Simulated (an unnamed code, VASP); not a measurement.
## One calculation of KF, two programs

```
K F
1.0
     0.00000    2.71054    2.81218
     2.66310    0.00000    2.81218
     2.66310    2.71054    0.00000
K F
1 1
Direct
  0.00000 0.00000 0.00000
  0.50000 0.50000 0.50000
```

Change from the starting cell: normal strain along x -0.0175, normal strain along z +0.0375.

Alike in both runs: task single point; functional PBE; k mesh 8 × 8 × 8; occupations gaussian, width 0.05 eV; no spin polarisation.

|  | VASP | unnamed code |
| --- | --- | --- |
| version | VASP 6.6.1 | unnamed code |
| potentials or method | VASP PAW PBE potentials, release 64 (K_sv, F) | scalar-relativistic, plane waves, PAW |
| plane-wave cutoff (eV) | 520 | 520 |
| valence electrons in the cell | 16 | 16 |

|  | VASP | unnamed code | unnamed code less VASP |
| --- | --- | --- | --- |
| gap on the k mesh at the Fermi level (eV) | 5.81 | 5.83 | +0.015 |
| least direct gap on the mesh (eV) | 5.81 | 5.83 | +0.015 |
| pressure (GPa) | -0.4 | -0.4 | 0.00 |
| traceless stress, the component that is largest in VASP (GPa) | -1.17 | -1.12 | +0.050 |

How long it took:

- unnamed code: 2 s of wall time on 1 thread of an Intel Xeon 6975P-C (Granite Rapids), started by `dft run input.yaml --threads 1 --pin off --max-ram 2048MiB --backend cpu --events-out ev --progress --plain --runs-dir out`.

Each time is that of a single run on a host shared with other jobs, which can slow it. A time includes anything else that the run computed. The unnamed code was a development build. These times show the scale of the cost.
